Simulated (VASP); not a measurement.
Input of a VASP 6.6.1 run:

Contents of INCAR:

```
PREC     = Accurate       # precision mode
ENCUT    = 600            # plane-wave cutoff, eV
EDIFF    = 1E-8           # SCF threshold, eV
ISMEAR   = 0              # smearing method
SIGMA    = 0.01           # smearing width, eV
LREAL    = F              # projectors in reciprocal space
LASPH    = T              # aspherical terms in the spheres
NELM     = 100            # most SCF steps
ALGO     = Normal         # electronic algorithm
ISIF     = 3              # what is computed and relaxed
LWAVE    = F              # write WAVECAR
LCHARG   = T              # write CHGCAR
GGA      = PS             # functional
IBRION   = 6              # ionic algorithm
NFREE    = 2            
POTIM    = 0.015          # step
NSW      = 1              # ionic steps
```

KPOINTS

```
Automatic mesh
0
Gamma
  5 5 4
```

POSCAR

```
Te
1.0
    4.4540000000      0.0000000000      0.0000000000
   -2.2270000000      3.8572771485      0.0000000000
    0.0000000000      0.0000000000      5.9240000000
Te
3
Direct
    0.7310000000      0.7310000000      0.0000000000
    0.0000000000      0.2690000000      0.6666666667
    0.2690000000      0.0000000000      0.3333333333
```

Potentials or basis: VASP PAW PBE potentials, release 64 (Te).

Run with:

```sh
$ cat potpaw_PBE.64/Te/POTCAR > POTCAR
$ mpirun -np 1 vasp_std > vasp.out
```

Problem. Predict the Voigt bulk modulus.

Solution. 27 GPa.

Problem. Estimate the highest phonon frequency at Γ.

Solution. 137 cm⁻¹.

Phonon frequencies in cm⁻¹ (negative: imaginary):
| q point | frequencies |
| --- | --- |
| (0.000, 0.000, 0.000) | 0 0 0 84 85 85 116 137 137 |

Note on the elastic constants: the cell is under a tension of 0.85 GPa (a pressure of −0.85 GPa), the mean of the first three numbers on OUTCAR's first "in kB" line. With IBRION = 6, VASP's tables follow a convention in which the nine constants of the upper-left block (C11, C12, …, C33) lack the cell's pressure, while stability, moduli and sound speeds follow from the slopes of stress against strain, which include it. So 0.85 GPa was taken from those nine, and the others, such as C44, are unchanged. That makes C11 33 GPa in place of 34, and the Voigt bulk modulus 27 GPa in place of 28.

Caveat: the PAW data sets were made with another functional, which shifts forces and pressure a little.

Time and hardware: the PBEsol elastic-constant run behind this (3 atoms in its input) needed 20 min of wall time on one MPI rank of virtual AMD Turin. The host was shared, so the time is rough.
